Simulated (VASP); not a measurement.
Write the native input for VASP 6.6.1 that does the following.

```yaml
Task: single point
Functional: PBE
Potentials_or_basis: VASP PAW PBE potentials, release 64 (Ga_d, P, N)
Cutoff: 600 eV
k_mesh: 4 × 4 × 3
Occupations: gaussian, width 0.15 eV
Spin: no spin polarisation
Dipole_correction: no
Further_INCAR_settings: ALGO = Normal; EDIFF = 1e-06; NBANDS = 26
```

The structure of Ga2PN lies in POSCAR:

```
Ga2PN
1.0
    3.6480381154      0.0000000000      0.0000000000
    0.0000000000      2.9763512118      0.0000000000
    0.0000000000      0.0000000000      5.8895687764
Ga P N
2 1 1
Direct
    0.0000000000      0.5000000000      0.2244503866
    0.0000000000      0.5000000000      0.7755496134
    0.5000000000      0.5000000000      0.5000000000
    0.0000000000      0.0000000000      0.0000000000
```

The cell was generated, and may not be a known phase.

These files were run (other wordings do the same):

INCAR

```
SYSTEM = Ga2PN
  PREC = Accurate
  ENCUT = 600
  EDIFF = 1E-6
  ISMEAR = 0
  SIGMA = 0.15
  LREAL = .False.
  LASPH = .True.
  NELM = 120
  ALGO = Normal
  ISIF = 2
  LWAVE = .False.
  LCHARG = .False.
  GGA = PE
  NBANDS = 26
  GGA_COMPAT = .False.
```

KPOINTS

```
regular mesh
0
Gamma
  4 4 3
  0 0 0
```

Potentials or basis: VASP PAW PBE potentials, release 64 (Ga_d, P, N).

Command:

```bash
$ cat potpaw_PBE.64/Ga_d/POTCAR potpaw_PBE.64/P/POTCAR potpaw_PBE.64/N/POTCAR > POTCAR
$ mpirun -np 1 vasp_std > vasp.out
```

It gave:

The pressure is 0.3 GPa and the largest force is 0.052 eV/Å. The band gap on the k mesh is zero (bands 18 and 19 overlap by 3.12 eV).

Caveat: the k points lie up to 0.53 Å⁻¹ apart, too coarse for converged energies and pressures of a metal.

It took 33 s on 1 thread of Intel Xeon 8481C, on a shared host, peak memory 0.19 GiB.
